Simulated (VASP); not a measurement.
Here is a VASP 6.6.1 calculation.

Contents of INCAR:

```
PREC = Accurate ; ENCUT = 500
EDIFF = 1E-6 ; ISMEAR = -1
SIGMA = 0.1 ; LREAL = False
LASPH = True ; NELM = 120
ALGO = Normal ; ISIF = 2
LWAVE = False ; LCHARG = False
GGA = PS ; NBANDS = 16
GGA_COMPAT = False
```

File KPOINTS:

```
Automatic mesh
0
Gamma
  4 4 4
```

POSCAR

```
ZrH3
1.0
    3.1260380000      0.0000000000      0.0000000000
    0.0000000000      3.1260380000      0.0000000000
    0.0000000000      0.0000000000      3.1260380000
Zr H
1 3
Direct
    0.0000119632      0.0000906396     -0.0000518865
   -0.0006330216      0.4904585743      0.4995739311
    0.4986380143     -0.0042401825      0.5025178391
    0.5009123392      0.5055787231      0.0026039543
```

Potentials or basis: VASP PAW PBE potentials, release 64 (Zr_sv, H).

Launch:

```console
$ cat potpaw_PBE.64/Zr_sv/POTCAR potpaw_PBE.64/H/POTCAR > POTCAR
$ mpirun -np 1 vasp_std > vasp.out
```

**Question.** Predict the largest force.

**Answer.** 0.052 eV/Å.

**Question.** What does it give for the pressure?

**Answer.** -3.8 GPa.

Stress tensor (GPa, compression positive):
```
-3.89  0.00  0.00
 0.00 -3.75  0.00
 0.00  0.00 -3.87
```

Caveat: the k points lie up to 0.50 Å⁻¹ apart; the PAW data sets were made with another functional, which shifts forces and pressure a little.

Cost: the PBEsol single point behind this (4 atoms in its input) took 14 s of wall time on one MPI rank of Intel Xeon 8259CL. The host was shared, so the time is rough.
